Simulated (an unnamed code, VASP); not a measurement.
**Li4SiN in VASP and in the unnamed code**

```xyz
6
Lattice="0.0000 3.4390 3.4390 3.4390 0.0000 3.4390 3.4390 3.4390 0.0000" Properties=species:S:1:pos:R:3 pbc="T T T"
Li    0.9368    0.9368    0.9368
Li    2.5022    2.5022    0.9368
Li    2.5022    0.9368    2.5022
Li    0.9368    2.5022    2.5022
Si    5.1584    5.1584    5.1584
N     0.0000    0.0000    0.0000
```

Alike in both runs: task single point; functional PBE; k mesh 4 × 4 × 4; occupations gaussian, width 0.1 eV; no spin polarisation.

|  | VASP | unnamed code |
| --- | --- | --- |
| version | VASP 6.6.1 | unnamed code |
| potentials or method | VASP PAW PBE potentials, release 64 (Li_sv, Si, N) | scalar-relativistic, plane waves, PAW |
| plane-wave cutoff (eV) | 520 | 420 |
| valence electrons in the cell | 21 | 21 |

|  | VASP | unnamed code | unnamed code less VASP |
| --- | --- | --- | --- |
| gap on the k mesh at the Fermi level (eV) | none | none | - |
| rms of the force components (eV/Å) | 0.008 | 0.063 | +0.0553 |

Atom by atom the forces differ by 0.071 eV/Å (rms over components). A gap of «none» marks a metal or a gap that the smearing closes.

The k mesh is coarse, so the values compare programs but aren't converged. Noted on VASP's run: the cutoff is under 1.25 times that of the potentials, so the pressure is a little rough.

Time and hardware:

|  | VASP | unnamed code |
| --- | --- | --- |
| wall time | not given | 0.76 s |
| run on | 1 core | 1 thread |
| processor | Intel Xeon Platinum 8259CL (Skylake/Cascade Lake) | Intel Xeon 6975P-C (Granite Rapids) |
| launch command | `mpirun -np 1 vasp_std > vasp.out` | `dft run input.yaml --threads 1 --pin off --max-ram 2560MiB --backend cpu --events-out ev --progress --plain --runs-dir out` |

Each run was timed once on a shared host, so it is rough. A time includes anything else that the run computed. The unnamed code was a development build. These times show the scale of the cost.
